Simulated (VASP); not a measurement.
Wanted: the native input for a VASP 6.6.1 run.

```yaml
Task: single point
Functional: PBE
Potentials_or_basis: VASP PAW PBE potentials, release 64 (Hf_pv, Si, O)
Cutoff: 520 eV
k_mesh: 1 × 1 × 1
Occupations: fermi-dirac, width 0.01 eV
Spin: no spin polarisation
Dipole_correction: no
Further_INCAR_settings: ALGO = Normal; EDIFF = 1e-06; NBANDS = 90
```

The structure of Hf4Si4O15 (a cell with a defect) lies in POSCAR:

```
Hf4Si4O15
1.0
    6.6465279200      0.0000000000      0.0000000000
    0.0000000000      6.6465279200      0.0000000000
    0.0000000000      0.0000000000      6.0147349600
Hf Si O
4 4 15
Direct
   -0.0034716274      0.0012914436     -0.0017669894
    0.5088744956      0.5013301157      0.5221349296
   -0.0064517581      0.5012913447      0.2405593175
    0.4956811314      0.0013322168      0.7529844486
    0.0327373106      0.5013182881      0.7297791382
    0.4965800476      0.0013379408      0.2552135511
   -0.0043558195      0.0013213387      0.4976425283
    0.4916218635      0.5013421276      0.0115313721
   -0.0027210978      0.8130100028      0.3239233037
    0.4953388687      0.3153164252      0.8318951262
    0.6855669488      0.0013233602      0.0813518703
    0.3101772184      0.0013587139      0.0788626018
    0.8224965538      0.5013298944      0.5642235464
   -0.0027323278      0.1896566589      0.3239594352
    0.4952773129      0.6873729595      0.8319037108
    0.3068072960      0.5013173314      0.1890944629
    0.8070700461      0.0013034313      0.6722981147
    0.0074803707      0.6877615943      0.9155036394
    0.4950520410      0.1907791239      0.4296493668
    0.0074474782      0.3149328616      0.9155742897
    0.4950046773      0.8119127603      0.4296688225
    0.1855933216      0.0013490477      0.6695945698
    0.6826929279      0.5013865239      0.1773706974
```

One way to write it, as run:

INCAR

```
SYSTEM = Hf4Si4O15
PREC = Accurate ; ENCUT = 520
EDIFF = 1E-6 ; ISMEAR = -1
SIGMA = 0.01 ; LREAL = .FALSE.
LASPH = .TRUE. ; NELM = 120
ALGO = Normal ; ISIF = 2
LWAVE = .FALSE. ; LCHARG = .FALSE.
GGA = PE ; NBANDS = 90
GGA_COMPAT = .FALSE.
```

KPOINTS

```
regular mesh
0
G
  1 1 1
  0 0 0
```

Potentials or basis: VASP PAW PBE potentials, release 64 (Hf_pv, Si, O).

Command:

```bash
$ cat potpaw_PBE.64/Hf_pv/POTCAR potpaw_PBE.64/Si/POTCAR potpaw_PBE.64/O/POTCAR > POTCAR
$ mpirun -np 1 vasp_gam > vasp.out
```

Results of the run:

The pressure is -4.1 GPa and the largest force is 0.199 eV/Å.

Caveat: the k points lie up to 1.04 Å⁻¹ apart, too coarse for converged energies, forces and pressures.

It took 35 s on 1 thread of Intel Xeon 8481C, with other jobs on the host, peak memory 0.32 GiB.
